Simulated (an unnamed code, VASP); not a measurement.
# Two plane-wave programs on B2P

INCAR

```
ALGO     = Normal         # electronic algorithm
EDIFF    = 1E-7           # SCF threshold, eV
EDIFFG   = -0.04          # ionic threshold
ENCUT    = 600            # plane-wave cutoff, eV
GGA      = PE             # functional
IBRION   = 2              # ionic algorithm
ISIF     = 3              # what is computed and relaxed
ISMEAR   = 0              # smearing method
LASPH    = T              # aspherical terms in the spheres
LCHARG   = F              # write CHGCAR
LREAL    = F              # projectors in reciprocal space
LWAVE    = F              # write WAVECAR
NELM     = 100            # most SCF steps
NSW      = 90             # ionic steps
PREC     = Accurate       # precision mode
SIGMA    = 0.1            # smearing width, eV
```

File KPOINTS:

```
k-points
0
Gamma
  6 6 6
```

POSCAR

```
B2P
1.0
   -2.1168688100      2.1168688100      5.7736498100
    2.1168688100     -2.1168688100      5.7736498100
    2.1168688100      2.1168688100     -5.7736498100
B P
8 4
Direct
    0.7871120400      0.7871120400      0.5742240800
    0.2128879600      0.2128879600      0.4257759200
    0.5371120400      0.4628879600      0.5000000000
    0.9628879600      0.0371120400      0.5000000000
    0.9628879600      0.4628879600      0.9257759200
    0.5371120400      0.0371120400      0.0742240800
    0.2128879600      0.7871120400      0.0000000000
    0.7871120400      0.2128879600      0.0000000000
    0.3750000000      0.6250000000      0.7500000000
    0.8750000000      0.6250000000      0.2500000000
    0.3750000000      0.1250000000      0.7500000000
    0.3750000000      0.6250000000      0.2500000000
```

Input for the unnamed code:

```yaml
crystal:
  lattice:
    - [-2.11686881, 2.11686881, 5.77364981]
    - [2.11686881, -2.11686881, 5.77364981]
    - [2.11686881, 2.11686881, -5.77364981]
  atoms:
    - { symbol: B, position: [0.78711204, 0.78711204, 0.57422408] }
    - { symbol: B, position: [0.21288796, 0.21288796, 0.42577592] }
    - { symbol: B, position: [0.53711204, 0.46288796, 0.5] }
    - { symbol: B, position: [0.96288796, 0.03711204, 0.5] }
    - { symbol: B, position: [0.96288796, 0.46288796, 0.92577592] }
    - { symbol: B, position: [0.53711204, 0.03711204, 0.07422408] }
    - { symbol: B, position: [0.21288796, 0.78711204, 0.0] }
    - { symbol: B, position: [0.78711204, 0.21288796, 0.0] }
    - { symbol: P, position: [0.375, 0.625, 0.75] }
    - { symbol: P, position: [0.875, 0.625, 0.25] }
    - { symbol: P, position: [0.375, 0.125, 0.75] }
    - { symbol: P, position: [0.375, 0.625, 0.25] }
basis:
  ecutwfc: 420
kpoints:
  mp_grid: { grid: [6, 6, 6] }
hamiltonian:
  xc: pbe
scf:
  occupations: { method: gaussian, width: 0.1 }
  lower_state_search: "off"
output:
  forces: true
  stress: true
  eigenvalues: true
relax:
  adjacent_minimum: "off"
  f_tol: 0.04
  max_steps: 70
  cell: { stress_tol: 0.4 }
```

Alike in both runs: task relaxation of cell and atoms; functional PBE; k mesh 6 × 6 × 6; occupations gaussian, width 0.1 eV; no spin polarisation.

|  | VASP | unnamed code |
| --- | --- | --- |
| version | VASP 6.6.1 | unnamed code |
| potentials or method | VASP PAW PBE potentials, release 64 (B, P), cutoff 600 eV | scalar-relativistic, plane waves, PAW |
| valence electrons in the cell | 44 | 44 |

```csv
,VASP,unnamed code,unnamed code less VASP
"gap on the k mesh at the Fermi level, each at its own relaxed structure (eV)",none,none,-
relaxed volume (Å³/atom),10.38,10.40,+0.014
relaxed cell length with the largest relative difference (Å),6.525,6.528,+0.0034
```

A gap of «none» marks a metal or a gap that the smearing closes.

Noted on VASP's run: the volume moved by over 15 %.

How long it took:

- unnamed code: 29 s of wall time on 1 thread of an Intel Xeon 6975P-C (Granite Rapids), started by `dft run input.yaml --threads 1 --pin off --max-ram 2560MiB --backend cpu --events-out ev --progress --plain --runs-dir out`.

Each run was timed once on a shared host, so it is rough. The unnamed code's time covers its whole relaxation, of 8 steps. The unnamed code was a development build. These times show the scale of the cost.
